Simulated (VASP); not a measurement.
# TaN (C2/m) in VASP: notebook

The runs below take TaN through single point, with PBEsol.

All numbers are computed with VASP 6.6.1; they aren't measurements. Logs are shortened: lines on timing, memory, paths and dates and some standing lists are left out, and cuts for length are marked.

**1. The cell of the first run**

It takes space group C2/m (No. 12, monoclinic). Conventional cell: a = 4.397 Å, b = 4.375 Å, c = 2.805 Å, α = 90.00°, β = 128.87°, γ = 90.00°. Within 2.9 Å of Ta (site symmetry 2/m) lie 6 N at 2.19 to 2.23 Å and 2 Ta at 2.80 Å. Within 2.9 Å of N (site symmetry 2/m) lie 6 Ta at 2.19 to 2.23 Å and 2 N at 2.80 Å.

**2. Single point, PBEsol (engineering shear strain xz -0.2000, normal strain along z +0.0133)**

Contents of INCAR:

```
ALGO     = Normal         # electronic algorithm
EDIFF    = 1E-6           # SCF threshold, eV
ENCUT    = 520            # plane-wave cutoff, eV
GGA      = PS             # functional
ISIF     = 2              # what is computed and relaxed
ISMEAR   = 0              # smearing method
LASPH    = T              # aspherical terms in the spheres
LCHARG   = F              # write CHGCAR
LREAL    = F              # projectors in reciprocal space
LWAVE    = F              # write WAVECAR
NBANDS   = 15             # bands
NELM     = 60             # most SCF steps
PREC     = Accurate       # precision mode
SIGMA    = 0.15           # smearing width, eV
```

Contents of KPOINTS:

```
k-points
0
Gamma
  18 18 18
```

Contents of POSCAR:

```
TaN
1.0
   -0.2187443640      2.1874436400      2.2165366404
    1.9686992760      0.0000000000      1.9977922764
    2.1874436400      2.1874436400     -0.2187443640
Ta N
1 1
Direct
    0.5000000000      0.5000000000      0.5000000000
    0.0000000000      0.0000000000      0.0000000000
```

Potentials or basis: VASP PAW PBE potentials, release 64 (Ta_pv, N).

Launch:

```
cat potpaw_PBE.64/Ta_pv/POTCAR potpaw_PBE.64/N/POTCAR > POTCAR
mpirun -np 1 vasp_std > vasp.out
```

OUTCAR:

```text
EDIFF = 1E-6
   ENCUT = 520
   GGA = PS
   ISIF = 2
   ISMEAR = 0
   LASPH = T
   LREAL = F
   NELM = 60
   PREC = Accurate

 ion  position               nearest neighbor table
   1  0.500  0.500  0.500-   2 2.19   2 2.19   2 2.20   2 2.20   2 2.23   2 2.23
   2  0.000  0.000  0.000-   1 2.19   1 2.19   1 2.20   1 2.20   1 2.23   1 2.23

  LATTYP: Found a base centered monoclinic cell.
 ALAT       =     4.3967073020
 B/A-ratio  =     0.9950371902
 C/A-ratio  =     0.6379338729
 COS(beta)  =    -0.6275441706

  Lattice vectors:

 A1 = (  -2.1874436400,   2.1874436400,   0.2187443640)
 A2 = (  -2.1874436400,  -2.1874436400,   0.2187443640)
 A3 = (   1.9686992760,   0.0000000000,   1.9977922764)

Analysis of symmetry for initial positions (statically):
=====================================================================
 Subroutine PRICEL returns:
 Original cell was already a primitive cell.

 Routine SETGRP: Setting up the symmetry group for a
 base centered monoclinic supercell.

 Subroutine GETGRP returns: Found  4 space group operations
 (whereof  4 operations were pure point group operations)
 out of a pool of  4 trial point group operations.

The static configuration has the point symmetry C_2h.

Analysis of symmetry for dynamics (positions and initial velocities):
=====================================================================
 Subroutine PRICEL returns:
 Original cell was already a primitive cell.

 Routine SETGRP: Setting up the symmetry group for a
 base centered monoclinic supercell.

 Subroutine GETGRP returns: Found  4 space group operations
 (whereof  4 operations were pure point group operations)
 out of a pool of  4 trial point group operations.

The dynamic configuration has the point symmetry C_2h.

 Subroutine INISYM returns: Found  4 space group operations
 (whereof  4 operations are pure point group operations),
 and found     1 'primitive' translations

----------------------------------------------------------------------------------------

                                     Primitive cell

  volume of cell :      21.0025

  direct lattice vectors                    reciprocal lattice vectors
    -0.218744364  2.187443640  2.216536640    -0.208073023  0.228577318  0.205042944
     1.968699276  0.000000000  1.997792276     0.253638122 -0.228577318  0.250608043
     2.187443640  2.187443640 -0.218744364     0.208073023  0.228577318 -0.205042944

  length of vectors
     3.121825340  2.804808517  3.101236601     0.370923957  0.423537812  0.370923957

  position of ions in fractional coordinates (direct lattice)
     0.500000000  0.500000000  0.500000000
     0.000000000  0.000000000  0.000000000

  ion indices of the primitive-cell ions
   primitive index   ion index
                 1           1
                 2           2

----------------------------------------------------------------------------------------

 KPOINTS: k-points

Automatic generation of k-mesh.
 Grid dimensions read from file:
 generate k-points for:   18   18   18

 Generating k-lattice:

  Cartesian coordinates                     Fractional coordinates (reciprocal lattice)
    -0.011559612  0.012698740  0.011391275     0.055555556  0.000000000  0.000000000
     0.014091007 -0.012698740  0.013922669    -0.000000000  0.055555556 -0.000000000
     0.011559612  0.012698740 -0.011391275     0.000000000  0.000000000  0.055555556

  Length of vectors
     0.020606887  0.023529878  0.020606887

  Shift w.r.t. Gamma in fractional coordinates (k-lattice)
     0.000000000  0.000000000  0.000000000

 Subroutine IBZKPT returns following result:
 ===========================================

 Found   1550 irreducible k-points:

 Following reciprocal coordinates:
            Coordinates               Weight
  0.000000  0.000000  0.000000      1.000000
  0.055556 -0.000000  0.000000      4.000000
  0.111111 -0.000000  0.000000      4.000000
  0.166667  0.000000  0.000000      4.000000
  0.222222 -0.000000  0.000000      4.000000
  0.277778  0.000000  0.000000      4.000000
[... 16 lines left out ...]
 -0.333333  0.055556 -0.000000      4.000000
 -0.277778  0.055556  0.000000      4.000000
 [... further k-points ...]
   k-points           NKPTS =   1550   k-points in BZ     NKDIM =   1550   number of bands    NBANDS=     15
   number of dos      NEDOS =    301   number of ions     NIONS =      2
   total plane-waves  NPLWV =  13824
   dimension x,y,z NGX =    24 NGY =   24 NGZ =   24
   dimension x,y,z NGXF=    48 NGYF=   48 NGZF=   48
   ions per type =               1   1
   NGX,Y,Z   is equivalent  to a cutoff of  12.78, 14.23, 12.87 a.u.
   NGXF,Y,Z  is equivalent  to a cutoff of  25.56, 28.45, 25.73 a.u.
 SYSTEM =  unknown system
   PREC   = accura    normal or accurate (medium, high low for compatibility)
   ISTART =      0    job   : 0-new  1-cont  2-samecut
   ICHARG =      2    charge: 1-file 2-atom 10-const
   ISPIN  =      1    spin polarized calculation?
   LNONCOLLINEAR =      F non collinear calculations
   LSORBIT =      F    spin-orbit coupling
   LASPH  =      T    aspherical Exc in radial PAW
   ENCUT  =  520.0 eV  38.22 Ry    6.18 a.u.   5.80  5.22  5.77*2*pi/ulx,y,z
   NELM   =     60;   NELMIN=  2; NELMDL= -5     # of ELM steps
   EDIFF  = 0.1E-05   stopping-criterion for ELM
   LREAL  =      F    real-space projection
   EDIFFG = 0.1E-04   stopping-criterion for IOM
   NSW    =      0    number of steps for IOM
   IBRION =     -1    ionic relax: 0-MD 1-quasi-New 2-CG
   NFREE  =      0    steps in history (QN), initial steepest desc. (CG)
   ISIF   =      2    stress and relaxation
   ISYM   =      2    0-nonsym 1-usesym 2-fastsym
   POTIM  = 0.5000    time-step for ionic-motion
   TEBEG  =    0.0;   TEEND  =   0.0 temperature during run
   PSTRESS=    0.0 pullay stress
   NELECT =      16.0000    total number of electrons
   NUPDOWN=      -1.0000    fix difference up-down
   EMIN   =  10.00;   EMAX   =-10.00  energy-range for DOS
   EFERMI =   0.00;   METHOD = LEGACY
   ISMEAR =     0;   SIGMA  =   0.15  broadening in eV -4-tet -1-fermi 0-gaus
   EFERMI_NEDOS =   21; number of points for ismear=-14 and -15
   IALGO  =     38    algorithm
   IMIX   =      4    mixing-type and parameters
     AMIX     =   0.40;   BMIX     =  1.00
     AMIX_MAG =   1.60;   BMIX_MAG =  1.00
  volume/ion in A,a.u.               =      10.50        70.87
  Fermi-wavevector in a.u.,A,eV,Ry     =   1.495172  2.825464 30.416339  2.235538
  Thomas-Fermi vector in A             =   2.607350
   LORBIT       =      0    0 simple, 1 ext, 2 COOP (PROOUT), +10 PAW based schemes
   GGA     = PS    functional components
   LHFCALC =     F    Hartree Fock is set to
   AEXX    =    0.0000 exact exchange contribution
   IVDW    =     0    specifies the selected vdW correction
   LEPSILON=     F    determine dielectric tensor
   LRPA    =     F    only Hartree local field effects (RPA)
 non-spin polarized calculation
 Gauss-broadening in eV      SIGMA  =   0.15
  energy-cutoff  :      520.00
  volume of cell :       21.00
 maximum number of plane-waves:       580
   NGX = 11   NGY = 11   NGZ = 11

 number of electron      15.9999998 magnetization

 Free energy of the ion-electron system (eV)
  ---------------------------------------------------
  ext. energy  EPLUGINS =         0.00000000
  ---------------------------------------------------
  free energy    TOTEN  =       -23.08741130 eV

  energy without entropy =      -23.07831057  energy(sigma->0) =      -23.08286094

 E-fermi :   9.1239     XC(G=0): -13.6573

 val. band max:        9.1237383789   @ k =   0.1667  -0.0556   0.1667
 cond. band min:       9.1255241377   @ k =  -0.2778   0.0000   0.0556
 fundamental gap:      0.0017857588
 Fermi energy:         9.1238761783

 k-point     1 :       0.0000    0.0000    0.0000
  band No.  band energies     occupation
      1     -26.3334      2.00000
      2     -26.3157      2.00000
      3     -25.8758      2.00000
      4      -9.3356      2.00000
      5       5.3691      2.00000
      6       5.6401      2.00000
      7       5.8841      2.00000
      8       6.4559      2.00000
      9       6.6105      2.00000
     10       9.0898      1.25210
     11       9.7690      0.00000
     12      10.0441      0.00000
     13      11.9483      0.00000
     14      19.3193      0.00000
     15      21.8571      0.00000

 k-point     2 :       0.0556   -0.0000    0.0000
  band No.  band energies     occupation
      1     -26.3533      2.00000
      2     -26.3210      2.00000
      3     -25.8783      2.00000
      4      -9.2645      2.00000
      5       4.8047      2.00000
      6       5.1967      2.00000
      7       6.3199      2.00000
      8       6.4130      2.00000
      9       6.7839      2.00000
     10       9.1873      0.55001
     11      10.0541      0.00000
     12      10.2897      0.00000
     13      12.0869      0.00000
     14      19.4696      0.00000
     15      21.8570      0.00000

 k-point     3 :       0.1111   -0.0000    0.0000
  band No.  band energies     occupation
      1     -26.4244      2.00000
      2     -26.3216      2.00000
      3     -25.8854      2.00000
      4      -9.0571      2.00000
      5       3.8812      2.00000
      6       4.5720      2.00000
      7       5.9450      2.00000
      8       6.7434      2.00000
      9       7.3268      2.00000
     10       9.4315      0.00373
     11      10.7740      0.00000
     12      10.9350      0.00000
     13      12.4897      0.00000
     14      19.8902      0.00000
     15      21.8566      0.00000
[... 343 lines left out ...]
 k-point    23 :      -0.3333    0.0556   -0.0000
  band No.  band energies     occupation
      1     -26.9671      2.00000
      2     -26.3122      2.00000
      3     -25.9770      2.00000
      4      -7.1311      2.00000
      5       0.0008      2.00000
      6       2.2442      2.00000
      7       3.9518      2.00000
      8       8.2240      2.00000
      9      10.0860      0.00000
     10      11.7162      0.00000
     11      13.8513      0.00000
     12      15.2768      0.00000
     13      15.9619      0.00000
     14      20.4752      0.00000
     15      21.8773      0.00000

 k-point    24 :      -0.2778    0.0556    0.0000
  band No.  band energies     occupation
      1     -26.8542      2.00000
      2     -26.3131      2.00000
      3     -25.9649      2.00000
      4      -7.6016      2.00000
      5       0.7275      2.00000
      6       2.5992      2.00000
      7       4.2656      2.00000
      8       7.9840      2.00000
      9       9.2980      0.10062
     10      11.1681      0.00000
     11      12.9852      0.00000
     12      14.9620      0.00000
     13      15.0963      0.00000
     14      20.9298      0.00000
     15      21.8775      0.00000

 [... further k-points ...]

------------------------ aborting loop because EDIFF is reached ----------------------------------------

  FORCE on cell =-STRESS in cart. coord.  units (eV):
  Direction    XX          YY          ZZ          XY          YZ          ZX
  --------------------------------------------------------------------------------------
  -------------------------------------------------------------------------------------
  Total        1.0894903     -0.7673810      0.1034513      0.0000000      0.0000000      0.9894804
  in kB       83.1117724    -58.5396622      7.8917820      0.0000000      0.0000000     75.4825109
  external PRESSURE =      10.8212974 kB  Pullay stress =       0.0000000 kB

 VOLUME and BASIS-vectors are now :
 -----------------------------------------------------------------------------
  energy-cutoff  :      520.00
  volume of cell :       21.00
      direct lattice vectors                 reciprocal lattice vectors
    -0.218744364  2.187443640  2.216536640    -0.208073023  0.228577318  0.205042944
     1.968699276  0.000000000  1.997792276     0.253638122 -0.228577318  0.250608043
     2.187443640  2.187443640 -0.218744364     0.208073023  0.228577318 -0.205042944

 POSITION                                       TOTAL-FORCE (eV/Angst)
 -----------------------------------------------------------------------------------
      1.96870      2.18744      1.99779         0.000000     -0.000000      0.000000
      0.00000      0.00000      0.00000        -0.000000      0.000000     -0.000000
 -----------------------------------------------------------------------------------
    total drift:                                0.000000     -0.000000      0.000000

  FREE ENERGIE OF THE ION-ELECTRON SYSTEM (eV)
  ---------------------------------------------------
  free  energy   TOTEN  =       -23.0874112983 eV

  energy  without entropy=      -23.0783105738  energy(sigma->0) =      -23.08286094
```

It took 2.7 min on 1 thread of Intel Xeon Platinum 8488C (Sapphire Rapids), shared host; peak memory 0.56 GiB.

Results:

| Item | Value |
| --- | --- |
| Free energy | -23.0874 eV |
| Pressure | 1.1 GPa |
| Band gap on the k mesh | zero (bands 8 and 9 overlap by 4.05 eV) |

Caveat: the cell differs from its parent crystal (engineering shear strain xz -0.2000, normal strain along z +0.0133); the stress differs along the axes, from -6 to 8 GPa; the PAW data sets were made with another functional, which shifts forces and pressure a little; spin-orbit coupling is left out, which moves the levels of the heavy elements.

**3. Single point, PBEsol (engineering shear strain xz -0.3000, normal strain along z +0.0267)**

Contents of INCAR:

```
  ALGO = Normal
  EDIFF = 1E-7
  ENCUT = 520
  GGA = PS
  ISIF = 2
  ISMEAR = 0
  LASPH = T
  LCHARG = F
  LREAL = F
  LWAVE = F
  NBANDS = 15
  NELM = 60
  PREC = Accurate
  SIGMA = 0.15
```

KPOINTS is that of step 2.

Contents of POSCAR:

```
TaN
1.0
   -0.3281165460      2.1874436400      2.2458483852
    1.8593270940      0.0000000000      1.9177318392
    2.1874436400      2.1874436400     -0.3281165460
Ta N
1 1
Direct
    0.5000000000      0.5000000000      0.5000000000
    0.0000000000      0.0000000000      0.0000000000
```

Potentials or basis: VASP PAW PBE potentials, release 64 (Ta_pv, N).

Launch:

```
cat potpaw_PBE.64/Ta_pv/POTCAR potpaw_PBE.64/N/POTCAR > POTCAR
mpirun -np 1 vasp_std > vasp.out
```

Run time: 2.9 min. Hardware: 1 thread of Intel Xeon Platinum 8488C (Sapphire Rapids), shared host; peak memory 0.56 GiB.

It converged, with:

| Property | Result |
| --- | --- |
| Free energy | -22.8761 eV |
| Pressure | 1.6 GPa |
| Band gap on the k mesh | zero (bands 8 and 9 overlap by 3.94 eV) |

Stress tensor (GPa, compression positive):
```
 13.97   0.00  27.03
  0.00 -10.56   0.00
 27.03   0.00   1.54
```

Levels at points of the mesh, in eV from the Fermi level:
```tsv
k point	band 5	band 6	band 7	band 8	band 9	band 10	band 11	band 12
(0.00, 0.00, 0.00)	-3.57	-3.56	-3.27	-3.18	-1.56	0.99	1.22	1.72
(0.50, 0.00, 0.00)	-9.90	-7.04	-4.11	-1.60	3.11	3.95	5.41	6.61
(0.00, 0.50, 0.00)	-9.53	-8.19	-6.57	0.92	2.04	4.59	6.82	7.77
(0.50, 0.50, 0.00)	-6.28	-4.92	-3.79	-3.62	1.13	3.20	3.33	4.26
(0.50, 0.00, 0.50)	-5.95	-5.17	-4.94	-2.08	3.63	4.16	4.62	5.26
(0.00, 0.50, 0.50)	-6.07	-4.99	-3.92	-3.71	0.61	3.62	3.69	4.47
```

Caveat: the cell differs from its parent crystal (engineering shear strain xz -0.3000, normal strain along z +0.0267); the stress differs along the axes, from -11 to 14 GPa; the PAW data sets were made with another functional, which shifts forces and pressure a little; spin-orbit coupling is left out, which moves the levels of the heavy elements.
